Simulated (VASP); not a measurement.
Wanted: the native input for a VASP 6.6.1 run.

* Task: single point
* Functional: PBEsol
* Potentials or basis: VASP PAW PBE potentials, release 64 (Ta_sv_GW, N)
* Cutoff: 700 eV
* k mesh: 18 × 18 × 8
* Occupations: gaussian, width 0.15 eV
* Spin: no spin polarisation
* Dipole correction: no
* Further INCAR settings: ALGO = Normal; EDIFF = 1e-06; NBANDS = 26

The structure of TaN lies in POSCAR:

```
TaN
1.0
    3.2859347901      0.0000000000      0.0000000000
   -1.6429673951      2.8457030034      0.0000000000
    0.0000000000      0.0000000000      6.1184105792
Ta N
2 2
Direct
    0.3333333333      0.6666666667      0.0301041378
    0.6666666667      0.3333333333      0.5301041378
    0.3333333333      0.6666666667      0.3548958622
    0.6666666667      0.3333333333      0.8548958622
```

The input as run:

INCAR

```
SYSTEM = TaN
ALGO = Normal ; EDIFF = 1E-6
ENCUT = 700 ; GGA = PS
GGA_COMPAT = .False. ; ISIF = 2
ISMEAR = 0 ; LASPH = .True.
LCHARG = .False. ; LREAL = .False.
LWAVE = .False. ; NBANDS = 26
NELM = 120 ; PREC = Accurate
SIGMA = 0.15
```

KPOINTS

```
k-points
0
Gamma
  18 18 8
  0 0 0
```

Potentials or basis: VASP PAW PBE potentials, release 64 (Ta_sv_GW, N).

The run is started by

```console
$ cat potpaw_PBE.64/Ta_sv_GW/POTCAR potpaw_PBE.64/N/POTCAR > POTCAR
$ mpirun -np 1 vasp_std > vasp.out
```

Results of the run:

```json
{"Pressure": "-22.4 GPa", "Largest force": "0.455 eV/Å", "Band gap on the k mesh": "zero (bands 18 and 19 overlap by 0.51 eV)"}
```

Caveat: the cell stands under tension; the PAW data sets were made with another functional, which shifts forces and pressure a little; spin-orbit coupling is left out, which moves the levels of the heavy elements.

Wall time 7.6 min on 1 thread of Intel(R) Xeon(R) Platinum 8259CL CPU @ 2.50GHz (Skylake/Cascade Lake), on a shared host, peak memory 0.49 GiB.
